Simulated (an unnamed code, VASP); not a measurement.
**Two plane-wave programs on Al3GaN4**

```
CELL_PARAMETERS angstrom
-2.37038 2.37038 4.74076
2.37038 -2.37038 4.74076
2.37038 2.37038 -4.74076
ATOMIC_POSITIONS crystal
Al 0.75000 0.25000 0.50000
Al 0.25000 0.75000 0.50000
Al 0.50000 0.50000 0.00000
Ga 0.00000 0.00000 0.00000
N 0.62500 0.12500 0.00000
N 0.12500 0.62500 0.00000
N 0.87500 0.87500 0.50000
N 0.37500 0.37500 0.50000
```

Alike in both runs: task relaxation of cell and atoms; functional PBE; k mesh 6 × 6 × 6; occupations gaussian, width 0.1 eV; no spin polarisation.

|  | VASP | unnamed code |
| --- | --- | --- |
| version | VASP 6.6.1 | unnamed code |
| potentials or method | VASP PAW PBE potentials, release 64 (Al, Ga_d, N) | scalar-relativistic, plane waves, PAW |
| plane-wave cutoff (eV) | 600 | 420 |
| valence electrons in the cell | 42 | 42 |

VASP gave:

```
gap on the k mesh at the Fermi level, each at its own relaxed structure (eV)  : 3.32
relaxed volume (Å³/atom)                                                      : 10.92
relaxed length of the cell vector where the two differ most in proportion (Å) : 5.433
```

Task: What did the unnamed code give for the same quantities?

Result: gap on the k mesh at the Fermi level, each at its own relaxed structure (eV): 3.28; relaxed volume (Å³/atom): 10.95; relaxed length of the cell vector where the two differ most in proportion (Å): 5.439.

Noted on VASP's run: the volume moved by over 15 %.

Time and hardware:

- unnamed code: 65 s of wall time on 1 thread of an Intel Xeon at 2.7 GHz, started by `dft run input.yaml --threads 1 --pin off --max-ram 2560MiB --backend cpu --events-out ev --progress --plain --runs-dir out`.

Each time is that of a single run on a shared host, so it is rough. The unnamed code's time covers its whole relaxation, of 6 steps. The unnamed code was a development build.
